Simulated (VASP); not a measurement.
**TiSn2Te4: single point with PBE**

Crystal: TiSn2Te4.

```xyz
7
Lattice="7.3052 0.0000 0.0000 -3.6526 6.3265 0.0000 0.0000 0.0000 5.3616" Properties=species:S:1:pos:R:3 pbc="T T T"
Ti    0.0000    0.0000    0.7945
Sn    0.0000    4.2177    4.6564
Sn    3.6526    2.1088    4.6564
Te    4.5813    0.0000    1.1844
Te   -2.2907    3.9675    1.1844
Te    1.3619    2.3590    1.1844
Te    0.0000    0.0000    3.6081
```

The cell was generated, and may not be a known phase.

```json
{
 "Program": "VASP 6.6.1",
 "Task": "single point",
 "Functional": "PBE",
 "Potentials or basis": "VASP PAW PBE potentials, release 64 (Ti_sv, Sn_d, Te)",
 "Cutoff": "500 eV",
 "k mesh": "3 × 3 × 3",
 "Occupations": "gaussian, width 0.2 eV",
 "Spin": "no spin polarisation",
 "Dipole correction": "no",
 "Further INCAR settings": "ALGO = Normal; EDIFF = 1e-06; NBANDS = 41"
}
```

```
Pressure               : 0.3 GPa
Largest force          : 0.018 eV/Å
Band gap on the k mesh : 0.64 eV (least direct gap 0.91 eV)
```

Forces in eV/Å, atoms in the order of the input:
```
Ti   0.000  0.000  0.008
Sn   0.000  0.000 -0.016
Sn   0.000  0.000 -0.016
Te   0.017  0.000  0.005
Te  -0.009  0.015  0.005
Te  -0.009 -0.015  0.005
Te   0.000  0.000  0.009
```

Stress tensor (GPa, compression positive):
```
 0.50  0.00  0.00
 0.00  0.50  0.00
 0.00  0.00 -0.03
```

Levels at points of the mesh, in eV from the valence-band top:
| k point | band 29 | band 30 | band 31 | band 32 | band 33 | band 34 | band 35 | band 36 |
| --- | --- | --- | --- | --- | --- | --- | --- | --- |
| (0.00, 0.00, 0.00) | -1.00 | -0.92 | -0.64 | -0.64 | 0.64 | 0.64 | 1.61 | 1.86 |

It took 2.4 min on 1 thread of Intel(R) Xeon(R) Processor (Emerald Rapids) (shared host), peak memory 0.36 GiB.

Caveat: spin-orbit coupling is left out, which moves the levels of the heavy elements. A k mesh can miss the band edges.
